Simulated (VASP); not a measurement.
Wanted: the native input for a VASP 6.6.1 run.

```
Task                   : single point
Functional             : PBE
Potentials or basis    : VASP PAW PBE potentials, release 64 (Th, F)
Cutoff                 : 520 eV
k mesh                 : 12 × 12 × 6
Occupations            : gaussian, width 0.05 eV
Spin                   : no spin polarisation
Dipole correction      : no
Further INCAR settings : ALGO = Fast; EDIFF = 1e-06; NBANDS = 20
```

The structure of ThF2 lies in POSCAR:

```
ThF2
1.0
    3.3685274822      0.0000000000      0.0000000000
   -1.6842637411      2.9172303729      0.0000000000
    0.0000000000      0.0000000000      6.0747105346
Th F
1 2
Direct
    0.0000000000      0.0000000000      0.0000000000
    0.3333333333      0.6666666667      0.2614421662
    0.6666666667      0.3333333333      0.7385578338
```

The input as run:

INCAR

```
  ALGO = Fast
  EDIFF = 1E-6
  ENCUT = 520
  GGA = PE
  ISIF = 2
  ISMEAR = 0
  LASPH = T
  LCHARG = F
  LREAL = F
  LWAVE = F
  NBANDS = 20
  NELM = 60
  PREC = Accurate
  SIGMA = 0.05
```

KPOINTS

```
k-points
0
Gamma
  12 12 6
```

Potentials or basis: VASP PAW PBE potentials, release 64 (Th, F).

Command:

```sh
$ cat potpaw_PBE.64/Th/POTCAR potpaw_PBE.64/F/POTCAR > POTCAR
$ mpirun -np 1 vasp_std > vasp.out
```

It gave:

```yaml
Pressure: 0.2 GPa
Largest_force: 0.023 eV/Å
Band_gap_on_the_k_mesh: zero (bands 13 and 14 overlap by 0.82 eV)
```

Caveat: spin-orbit coupling is left out, which moves the levels of the heavy elements.

It took 2.9 min on 1 thread of AMD EPYC 9R45 96-Core Processor (Zen 5) (shared host), peak memory 0.26 GiB.
